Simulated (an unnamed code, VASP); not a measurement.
## Ta: VASP beside the unnamed code

```xyz
5
Lattice="3.2813 0.0000 0.0000 0.0000 3.2813 0.0000 0.0000 0.0000 22.5626" Properties=species:S:1:pos:R:3 pbc="T T T"
Ta    0.0000    0.0000    8.0000
Ta    1.6406    1.6406    9.6407
Ta    0.0000    0.0000   11.2813
Ta    1.6406    1.6406   12.9219
Ta    0.0000    0.0000   14.5626
```

Alike in both runs: task single point; functional PBEsol; k mesh 12 × 12 × 1; occupations fermi-dirac, width 0.08 eV; no spin polarisation.

|  | VASP | unnamed code |
| --- | --- | --- |
| version | VASP 6.6.1 | unnamed code |
| potentials or method | VASP PAW PBE potentials, release 64 (Ta_pv), cutoff 520 eV | all-electron LAPW, scalar-relativistic |

|  | VASP | unnamed code | unnamed code less VASP |
| --- | --- | --- | --- |
| rms of the force components (eV/Å) | 0.760 | 0.755 | -0.0046 |

VASP's potentials were made for PBE, not for PBEsol. Atom by atom the forces differ by 0.007 eV/Å (rms over components). The unnamed code ran all-electron here, and VASP with PAW potentials. The unnamed code's warnings: vacuum below fermi.

Spin-orbit coupling is off throughout.

How long it took:

- unnamed code: 7.7 min of wall time on 2 threads of an Arm Neoverse V1, started by `dft run input.yaml --threads 2 --pin off --max-ram 4096MiB --backend cpu --events-out ev --progress --plain --runs-dir out`.

Each time is that of a single run on a host shared with other jobs, which can slow it. A run may also have computed things that aren't shown. The unnamed code was a development build.
